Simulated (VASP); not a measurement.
A run of VASP 6.6.1 is set up as follows.

File INCAR:

```
  PREC = Accurate
  ENCUT = 500
  EDIFF = 1E-6
  ISMEAR = -1
  SIGMA = 0.05
  LREAL = F
  LASPH = T
  NELM = 120
  ALGO = Normal
  ISIF = 2
  LWAVE = F
  LCHARG = F
  GGA = PS
  NBANDS = 8
  GGA_COMPAT = F
```

File KPOINTS:

```
Automatic mesh
0
Gamma
  14 14 14
```

POSCAR

```
Sb
1.0
    2.3461090364      0.0000000000      0.0000000000
    0.0000000000      2.3461090364      0.0000000000
    0.0000000000      0.0000000000      2.3461090364
Sb
1
Direct
    0.0000000000      0.0000000000      0.0000000000
```

Potentials or basis: VASP PAW PBE potentials, release 64 (Sb).

Run with:

```console
$ cat potpaw_PBE.64/Sb/POTCAR > POTCAR
$ mpirun -np 1 vasp_std > vasp.out
```

(1) What does it give for the pressure?

(2) Predict the band gap on the k mesh.

Answers

(1) 319.8 GPa.

(2) zero (an odd number of electrons rules out a gap without spin polarisation).

Caveat: the cell stands under pressure; the PAW data sets were made with another functional, which shifts forces and pressure a little; spin-orbit coupling is left out, which moves the levels of the heavy elements; an odd number of electrons without spin polarisation forces a metal; a magnetic or distorted state may lie lower.

The PBEsol single point behind this took 17 s on one MPI rank of Intel Xeon 8259CL. The host was shared with other jobs.
